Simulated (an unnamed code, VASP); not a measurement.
One calculation of W3Br, two programs

```
W Br
1.0
    -1.92478    1.92478    4.53371
     1.92478   -1.92478    4.53371
     1.92478    1.92478   -4.53371
W Br
3 1
Direct
  0.50000 0.50000 0.00000
  0.25000 0.75000 0.50000
  0.75000 0.25000 0.50000
  0.00000 0.00000 0.00000
```

Alike in both runs: functional PBE; k mesh 16 × 16 × 16; occupations gaussian, width 0.1 eV; no spin polarisation.

The unnamed code relaxed the structure, and its values are those at the end. VASP's run is a single point on that final structure, the one shown.

|  | VASP | unnamed code |
| --- | --- | --- |
| version | VASP 6.6.1 | unnamed code |
| potentials or method | VASP PAW PBE potentials, release 64 (W_sv, Br) | scalar-relativistic, plane waves, PAW |
| plane-wave cutoff (eV) | 520 | 420 |
| valence electrons in the cell | 49 | 49 |

VASP gave:

* gap on the k mesh at the Fermi level (eV): none
* pressure (GPa): 0.4

Estimate the unnamed code's values.

gap on the k mesh at the Fermi level (eV): none; pressure (GPa): 0.0.

A gap of «none» marks a metal or a gap that the smearing closes. With one functional, cell and mesh, what is left measures potentials, basis and numerics.

Neither program's run includes spin-orbit coupling.

Run times:

- unnamed code: 103 s of wall time on 1 thread of an Intel Xeon 6975P-C (Granite Rapids), started by `dft run input.yaml --threads 1 --pin off --max-ram 2560MiB --backend cpu --events-out ev --progress --plain --runs-dir out`.

Each time is that of a single run on a shared host, so it is rough. The unnamed code's time covers its whole relaxation, of 6 steps. The unnamed code was a development build. These times show the scale of the cost.
